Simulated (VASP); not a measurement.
**Ru: single point with r2SCAN**

Ru:

```
Ru
1.0
     2.67909    0.00000    0.00000
    -1.33954    2.32016    0.00000
     0.00000    0.00000    8.70298
Ru
4
Direct
  0.00000 0.00000 0.00000
  0.33333 0.66667 0.25000
  0.00000 0.00000 0.50000
  0.66667 0.33333 0.75000
```

```yaml
Program: VASP 6.6.1
Task: single point
Functional: r2SCAN
Potentials_or_basis: VASP PAW PBE potentials, release 64 (Ru_pv)
Cutoff: 520 eV
k_mesh: 12 × 12 × 2
Occupations: gaussian, width 0.1 eV
Spin: no spin polarisation
```

```
Pressure               : 1.5 GPa
Band gap on the k mesh : zero (bands 28 and 29 overlap by 3.07 eV)
```

Stress tensor (GPa, compression positive):
```
1.53 0.00 0.00
0.00 1.53 0.00
0.00 0.00 1.40
```

Levels at points of the mesh, in eV from the Fermi level:
| k point | band 24 | band 25 | band 26 | band 27 | band 28 | band 29 | band 30 | band 31 | band 32 | band 33 |
| --- | --- | --- | --- | --- | --- | --- | --- | --- | --- | --- |
| (0.00, 0.00, 0.00) | -2.37 | -2.37 | -2.25 | -2.25 | -0.82 | -0.82 | -0.06 | -0.06 | 0.59 | 0.59 |
| (0.50, 0.00, 0.00) | -1.00 | -0.94 | 1.62 | 1.68 | 1.69 | 1.79 | 1.85 | 2.06 | 2.09 | 2.16 |
| (0.00, 0.00, 0.50) | -2.53 | -2.53 | -2.53 | -0.78 | -0.78 | -0.41 | -0.41 | -0.41 | -0.41 | 1.12 |
| (0.50, 0.00, 0.50) | -0.90 | -0.35 | -0.35 | 0.87 | 0.87 | 1.74 | 1.74 | 2.03 | 2.03 | 3.95 |

Run time: 4.3 min on 1 thread of Intel(R) Xeon(R) 6975P-C (Granite Rapids) (shared host), peak memory 0.2 GiB.

Caveat: the k points lie up to 0.36 Å⁻¹ apart, too coarse for converged energies and pressures of a metal; the PAW data sets were made with another functional, which shifts forces and pressure a little.
